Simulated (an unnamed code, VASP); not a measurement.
# Two plane-wave programs on GaN

The input POSCAR:

```
GaN
1.0
    4.5070012150      0.0000000000      0.0000000000
    0.0000000000     -4.5070012150      0.0000000000
    0.0000000000      0.0000000000     -4.5070012150
Ga N
4 4
Direct
    0.0000000000      0.5000000000      0.4068116515
    0.5000000000      0.0000000000      0.5000000000
    0.5000000000      0.5000000000      0.0000000000
    0.0000000000      0.0000000000      0.0000000000
    0.7500000000      0.7500000000      0.7500000000
    0.2500000000      0.2500000000      0.7500000000
    0.2500000000      0.7500000000      0.2500000000
    0.7500000000      0.2500000000      0.2500000000
```

File INCAR.step1:

```
PREC = Accurate ; ENCUT = 520
ISMEAR = 0 ; SIGMA = 0.05
LREAL = F ; LASPH = T
NELM = 100 ; NBANDS = 46
GGA = PE ; ALGO = Normal
EDIFF = 1E-4 ; LWAVE = T
LCHARG = F
```

INCAR.step2

```
PREC = Accurate ; ENCUT = 520
EDIFF = 1E-6 ; ISMEAR = 0
SIGMA = 0.05 ; LREAL = F
LASPH = T ; NELM = 100
ALGO = Normal ; ISIF = 2
LWAVE = F ; LCHARG = F
METAGGA = R2SCAN ; LMIXTAU = T
NBANDS = 46 ; ISTART = 1
```

KPOINTS

```
Automatic mesh
0
Gamma
  6 6 6
```

Input for the unnamed code:

```yaml
crystal:
  lattice:
    - [4.507001215, 0.0, 0.0]
    - [0.0, -4.507001215, 0.0]
    - [0.0, 0.0, -4.507001215]
  atoms:
    - { symbol: Ga, position: [0.0, 0.5, 0.4068116515] }
    - { symbol: Ga, position: [0.5, 0.0, 0.5] }
    - { symbol: Ga, position: [0.5, 0.5, 0.0] }
    - { symbol: Ga, position: [0.0, 0.0, 0.0] }
    - { symbol: "N", position: [0.75, 0.75, 0.75] }
    - { symbol: "N", position: [0.25, 0.25, 0.75] }
    - { symbol: "N", position: [0.25, 0.75, 0.25] }
    - { symbol: "N", position: [0.75, 0.25, 0.25] }
basis:
  ecutwfc: 500
kpoints:
  mp_grid: { grid: [6, 6, 6] }
hamiltonian:
  xc: r2scan
scf:
  occupations: { method: gaussian, width: 0.05 }
output:
  forces: true
  stress: true
  eigenvalues: true
  write_density: true
  write_potential: true
  elf: true
  volumetric_format: npy
```

Alike in both runs: task single point; functional r2SCAN; k mesh 6 × 6 × 6; occupations gaussian, width 0.05 eV; no spin polarisation.

|  | VASP | unnamed code |
| --- | --- | --- |
| version | VASP 6.6.1 | unnamed code |
| potentials or method | VASP PAW PBE potentials, release 64 (Ga_d, N), cutoff 520 eV | scalar-relativistic, plane waves, PAW |
| valence electrons in the cell | 72 | 72 |

The unnamed code gave:

| Property | Result |
| --- | --- |
| gap on the k mesh at the Fermi level (eV) | 1.58 |
| least direct gap on the mesh (eV) | 1.58 |
| pressure (GPa) | 3.9 |
| traceless stress, the component that is largest in VASP (GPa) | -6.87 |
| rms of the force components (eV/Å) | 1.726 |

Which values does VASP return?

gap on the k mesh at the Fermi level (eV): 1.57; least direct gap on the mesh (eV): 1.57; pressure (GPa): 4.9; traceless stress, the component that is largest in VASP (GPa): -7.15; rms of the force components (eV/Å): 1.756.

VASP's potentials were made for PBE, not for r2SCAN. Atom by atom the forces differ by 0.032 eV/Å (rms over components). With one functional, cell and mesh, what is left measures potentials, basis and numerics.

Time and hardware:

|  | unnamed code | VASP |
| --- | --- | --- |
| wall time | 19 s | not given |
| run on | 2 threads | 1 core |
| processor | Intel Xeon Platinum 8488C (Sapphire Rapids) | Intel Xeon 6975P-C (Granite Rapids) |
| launch command | `dft run input.yaml --threads 2 --pin off --max-ram 5120MiB --backend cpu --events-out ev --progress --plain --runs-dir out` | `mpirun -np 1 vasp_std > vasp.out` |

Each run was timed once on a host shared with other jobs, which can slow it. A run may also have computed things that aren't shown. The unnamed code was a development build. These times show the scale of the cost.
